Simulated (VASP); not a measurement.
# Bi (Fm-3m) in VASP: settings compared

The runs below take Bi through single point, with r2SCAN, PBE.

All numbers are computed with VASP 6.6.1; they aren't measurements. Logs are shortened: lines on timing, memory, paths and dates and some standing lists are left out, and cuts for length are marked.

### 1 The cell of the first run

The structure is cubic, space group Fm-3m (No. 225). Conventional cell: a = 5.016 Å, b = 5.016 Å, c = 5.016 Å, α = 90.00°, β = 90.00°, γ = 90.00°. Within 4.7 Å of Bi (site symmetry m-3m) lie 12 Bi at 3.55 Å.

This isn't the form of Bi at room conditions, which is rhombohedral.

### 2 Single point, r2SCAN

File POSCAR:

```
Bi
1.0
    0.0000000000      2.5081387933      2.5081387933
    2.5081387933      0.0000000000      2.5081387933
    2.5081387933      2.5081387933      0.0000000000
Bi
1
Direct
    0.0000000000      0.0000000000      0.0000000000
```

File INCAR.step1:

```
SYSTEM = Bi
PREC = Accurate ; ENCUT = 550
ISMEAR = 0 ; SIGMA = 0.05
LREAL = .FALSE. ; LASPH = .TRUE.
NELM = 120 ; NBANDS = 14
GGA = PE ; ALGO = Normal
EDIFF = 1E-5 ; LWAVE = .TRUE.
LCHARG = .FALSE. ; GGA_COMPAT = .FALSE.
```

File INCAR.step2:

```
SYSTEM = Bi
PREC = Accurate ; ENCUT = 550
EDIFF = 1E-6 ; ISMEAR = 0
SIGMA = 0.05 ; LREAL = .FALSE.
LASPH = .TRUE. ; NELM = 120
ALGO = Normal ; ISIF = 2
LWAVE = .FALSE. ; LCHARG = .FALSE.
METAGGA = R2SCAN ; LMIXTAU = .TRUE.
NBANDS = 14 ; ISTART = 1
GGA_COMPAT = .FALSE.
```

File KPOINTS:

```
Automatic mesh
0
G
  14 14 14
  0 0 0
```

Potentials or basis: VASP PAW PBE potentials, release 64 (Bi_d).

The run is started by

```bash
$ cat potpaw_PBE.64/Bi_d/POTCAR > POTCAR
$ cp INCAR.step1 INCAR
$ mpirun -np 1 vasp_std > vasp.out
$ cp INCAR.step2 INCAR
$ mpirun -np 1 vasp_std > vasp.out
```

OUTCAR:

```text
SYSTEM = Bi
   PREC = Accurate
   ENCUT = 550
   EDIFF = 1E-6
   ISMEAR = 0
   LREAL = .FALSE.
   LASPH = .TRUE.
   NELM = 120
   ISIF = 2
   METAGGA = R2SCAN
   ISTART = 1

 ion  position               nearest neighbor table
   1  0.000  0.000  0.000-

  LATTYP: Found a face centered cubic cell.
 ALAT       =     5.0162775866

  Lattice vectors:

 A1 = (   0.0000000000,   2.5081387933,   2.5081387933)
 A2 = (   2.5081387933,   0.0000000000,   2.5081387933)
 A3 = (   2.5081387933,   2.5081387933,   0.0000000000)

Analysis of symmetry for initial positions (statically):
=====================================================================
 Subroutine PRICEL returns:
 Original cell was already a primitive cell.

 Routine SETGRP: Setting up the symmetry group for a
 face centered cubic supercell.

 Subroutine GETGRP returns: Found 48 space group operations
 (whereof 48 operations were pure point group operations)
 out of a pool of 48 trial point group operations.

The static configuration has the point symmetry O_h .

Analysis of symmetry for dynamics (positions and initial velocities):
=====================================================================
 Subroutine PRICEL returns:
 Original cell was already a primitive cell.

 Routine SETGRP: Setting up the symmetry group for a
 face centered cubic supercell.

 Subroutine GETGRP returns: Found 48 space group operations
 (whereof 48 operations were pure point group operations)
 out of a pool of 48 trial point group operations.

The dynamic configuration has the point symmetry O_h .

 Subroutine INISYM returns: Found 48 space group operations
 (whereof 48 operations are pure point group operations),
 and found     1 'primitive' translations

----------------------------------------------------------------------------------------

                                     Primitive cell

  volume of cell :      31.5562

  direct lattice vectors                    reciprocal lattice vectors
     0.000000000  2.508138793  2.508138793    -0.199351009  0.199351009  0.199351009
     2.508138793  0.000000000  2.508138793     0.199351009 -0.199351009  0.199351009
     2.508138793  2.508138793  0.000000000     0.199351009  0.199351009 -0.199351009

  length of vectors
     3.547043898  3.547043898  3.547043898     0.345286077  0.345286077  0.345286077

  position of ions in fractional coordinates (direct lattice)
     0.000000000  0.000000000  0.000000000

  ion indices of the primitive-cell ions
   primitive index   ion index
                 1           1

----------------------------------------------------------------------------------------

 KPOINTS: Automatic mesh

Automatic generation of k-mesh.
 Grid dimensions read from file:
 generate k-points for:   14   14   14

 Generating k-lattice:

  Cartesian coordinates                     Fractional coordinates (reciprocal lattice)
    -0.014239358  0.014239358  0.014239358     0.071428571  0.000000000  0.000000000
     0.014239358 -0.014239358  0.014239358     0.000000000  0.071428571  0.000000000
     0.014239358  0.014239358 -0.014239358     0.000000000  0.000000000  0.071428571

  Length of vectors
     0.024663291  0.024663291  0.024663291

  Shift w.r.t. Gamma in fractional coordinates (k-lattice)
     0.000000000  0.000000000  0.000000000

 Subroutine IBZKPT returns following result:
 ===========================================

 Found    104 irreducible k-points:

 Following reciprocal coordinates:
            Coordinates               Weight
  0.000000  0.000000  0.000000      1.000000
  0.071429  0.000000  0.000000      8.000000
  0.142857  0.000000  0.000000      8.000000
  0.214286  0.000000  0.000000      8.000000
  0.285714  0.000000  0.000000      8.000000
  0.357143  0.000000  0.000000      8.000000
[... 16 lines left out ...]
  0.214286  0.142857  0.000000     24.000000
  0.285714  0.142857  0.000000     24.000000
 [... further k-points ...]
   k-points           NKPTS =    104   k-points in BZ     NKDIM =    104   number of bands    NBANDS=     14
   number of dos      NEDOS =    301   number of ions     NIONS =      1
   total plane-waves  NPLWV =  21952
   dimension x,y,z NGX =    28 NGY =   28 NGZ =   28
   dimension x,y,z NGXF=    56 NGYF=   56 NGZF=   56
   ions per type =               1
   NGX,Y,Z   is equivalent  to a cutoff of  13.12, 13.12, 13.12 a.u.
   NGXF,Y,Z  is equivalent  to a cutoff of  26.25, 26.25, 26.25 a.u.
 SYSTEM =  Bi
   PREC   = accura    normal or accurate (medium, high low for compatibility)
   ISTART =      1    job   : 0-new  1-cont  2-samecut
   ICHARG =      0    charge: 1-file 2-atom 10-const
   ISPIN  =      1    spin polarized calculation?
   LNONCOLLINEAR =      F non collinear calculations
   LSORBIT =      F    spin-orbit coupling
   LASPH  =      T    aspherical Exc in radial PAW
   ENCUT  =  550.0 eV  40.42 Ry    6.36 a.u.   6.78  6.78  6.78*2*pi/ulx,y,z
   NELM   =    120;   NELMIN=  2; NELMDL=  0     # of ELM steps
   EDIFF  = 0.1E-05   stopping-criterion for ELM
   LREAL  =      F    real-space projection
   EDIFFG = 0.1E-04   stopping-criterion for IOM
   NSW    =      0    number of steps for IOM
   IBRION =     -1    ionic relax: 0-MD 1-quasi-New 2-CG
   NFREE  =      0    steps in history (QN), initial steepest desc. (CG)
   ISIF   =      2    stress and relaxation
   ISYM   =      2    0-nonsym 1-usesym 2-fastsym
   POTIM  = 0.5000    time-step for ionic-motion
   TEBEG  =    0.0;   TEEND  =   0.0 temperature during run
   PSTRESS=    0.0 pullay stress
   NELECT =      15.0000    total number of electrons
   NUPDOWN=      -1.0000    fix difference up-down
   EMIN   =  10.00;   EMAX   =-10.00  energy-range for DOS
   EFERMI =   0.00;   METHOD = LEGACY
   ISMEAR =     0;   SIGMA  =   0.05  broadening in eV -4-tet -1-fermi 0-gaus
   EFERMI_NEDOS =   21; number of points for ismear=-14 and -15
   IALGO  =     38    algorithm
   IMIX   =      4    mixing-type and parameters
     AMIX     =   0.40;   BMIX     =  1.00
     AMIX_MAG =   1.60;   BMIX_MAG =  1.00
  volume/ion in A,a.u.               =      31.56       212.95
  Fermi-wavevector in a.u.,A,eV,Ry     =   1.277645  2.414400 22.209850  1.632378
  Thomas-Fermi vector in A             =   2.410233
   LORBIT       =      0    0 simple, 1 ext, 2 COOP (PROOUT), +10 PAW based schemes
   METAGGA = R2SCAN    functional components
   LHFCALC =     F    Hartree Fock is set to
   AEXX    =    0.0000 exact exchange contribution
   IVDW    =     0    specifies the selected vdW correction
   LEPSILON=     F    determine dielectric tensor
   LRPA    =     F    only Hartree local field effects (RPA)
 non-spin polarized calculation
 Gauss-broadening in eV      SIGMA  =   0.05
  energy-cutoff  :      550.00
  volume of cell :       31.56
 maximum number of plane-waves:       941
   NGX = 13   NGY = 13   NGZ = 13

 number of electron      15.0000003 magnetization

 Free energy of the ion-electron system (eV)
  ---------------------------------------------------
  ext. energy  EPLUGINS =         0.00000000
  ---------------------------------------------------
  free energy    TOTEN  =       -58.18955292 eV

  energy without entropy =      -58.18911486  energy(sigma->0) =      -58.18933389

 E-fermi :   7.7785     XC(G=0): -11.0224

 val. band max:        7.7479761990   @ k =   0.4286   0.2857   0.1429
 cond. band min:       7.8665828429   @ k =   0.2857   0.2143   0.0714
 fundamental gap:      0.1186066439
 Fermi energy:         7.7785497314

 k-point     1 :       0.0000    0.0000    0.0000
  band No.  band energies     occupation
      1     -16.0554      2.00000
      2     -16.0554      2.00000
      3     -16.0554      2.00000
      4     -15.9829      2.00000
      5     -15.9829      2.00000
      6      -6.3787      2.00000
      7      12.8373      0.00000
      8      12.8373      0.00000
      9      12.8374      0.00000
     10      17.3689      0.00000
     11      17.5250      0.00000
     12      19.0500      0.00000
     13      19.0500      0.00000
     14      19.0500      0.00000

 k-point     2 :       0.0714    0.0000    0.0000
  band No.  band energies     occupation
      1     -16.0547      2.00000
      2     -16.0512      2.00000
      3     -16.0512      2.00000
      4     -15.9829      2.00000
      5     -15.9829      2.00000
      6      -6.2868      2.00000
      7      11.7905      0.00000
      8      12.7272      0.00000
      9      12.7272      0.00000
     10      16.9752      0.00000
     11      18.0442      0.00000
     12      19.2461      0.00000
     13      19.2461      0.00000
     14      20.2906      0.00000

 k-point     3 :       0.1429    0.0000    0.0000
  band No.  band energies     occupation
      1     -16.0530      2.00000
      2     -16.0419      2.00000
      3     -16.0419      2.00000
      4     -15.9805      2.00000
      5     -15.9805      2.00000
      6      -6.0137      2.00000
      7       9.7797      0.00000
      8      12.4437      0.00000
      9      12.4437      0.00000
     10      16.3616      0.00000
     11      19.2630      0.00000
     12      19.6626      0.00000
     13      19.6626      0.00000
     14      20.4900      0.00000
[... 324 lines left out ...]
 k-point    23 :       0.2143    0.1429    0.0000
  band No.  band energies     occupation
      1     -16.0741      2.00000
      2     -16.0153      2.00000
      3     -16.0112      2.00000
      4     -15.9984      2.00000
      5     -15.9602      2.00000
      6      -5.5631      2.00000
      7       8.8970      0.00000
      8      10.8980      0.00000
      9      11.0904      0.00000
     10      15.6090      0.00000
     11      16.9236      0.00000
     12      20.4547      0.00000
     13      21.7309      0.00000
     14      22.2415      0.00000

 k-point    24 :       0.2857    0.1429    0.0000
  band No.  band energies     occupation
      1     -16.0720      2.00000
      2     -16.0214      2.00000
      3     -16.0074      2.00000
      4     -15.9815      2.00000
      5     -15.9420      2.00000
      6      -5.0724      2.00000
      7       7.0429      2.00000
      8      10.5154      0.00000
      9      10.6312      0.00000
     10      15.5527      0.00000
     11      17.0117      0.00000
     12      20.0049      0.00000
     13      21.2661      0.00000
     14      21.8438      0.00000

 [... further k-points ...]

------------------------ aborting loop because EDIFF is reached ----------------------------------------

  FORCE on cell =-STRESS in cart. coord.  units (eV):
  Direction    XX          YY          ZZ          XY          YZ          ZX
  --------------------------------------------------------------------------------------
  -------------------------------------------------------------------------------------
  Total       -0.0726760     -0.0726760     -0.0726760      0.0000000     -0.0000000      0.0000000
  in kB       -3.6899202     -3.6899202     -3.6899202      0.0000000     -0.0000000      0.0000000
  external PRESSURE =      -3.6899202 kB  Pullay stress =       0.0000000 kB

 VOLUME and BASIS-vectors are now :
 -----------------------------------------------------------------------------
  energy-cutoff  :      550.00
  volume of cell :       31.56
      direct lattice vectors                 reciprocal lattice vectors
     0.000000000  2.508138793  2.508138793    -0.199351009  0.199351009  0.199351009
     2.508138793  0.000000000  2.508138793     0.199351009 -0.199351009  0.199351009
     2.508138793  2.508138793  0.000000000     0.199351009  0.199351009 -0.199351009

 POSITION                                       TOTAL-FORCE (eV/Angst)
 -----------------------------------------------------------------------------------
      0.00000      0.00000      0.00000         0.000000      0.000000      0.000000
 -----------------------------------------------------------------------------------
    total drift:                               -0.000000     -0.000000     -0.000000

  FREE ENERGIE OF THE ION-ELECTRON SYSTEM (eV)
  ---------------------------------------------------
  free  energy   TOTEN  =       -58.1895529214 eV

  energy  without entropy=      -58.1891148601  energy(sigma->0) =      -58.18933389
```

Wall time 2.3 min (1 thread of Intel Xeon (Emerald Rapids), shared host); peak memory 0.19 GiB.

Results:

```yaml
Free_energy: -58.1896 eV
Pressure: -0.4 GPa
Band_gap_on_the_k_mesh: zero (an odd number of electrons rules out a gap without spin polarisation)
```

Caveat: the PAW data sets were made with another functional, which shifts forces and pressure a little; spin-orbit coupling is left out, which moves the levels of the heavy elements.

[end of part 1 of 2]

The gap in the log of VASP goes by the Fermi energy; the results here count the filled bands.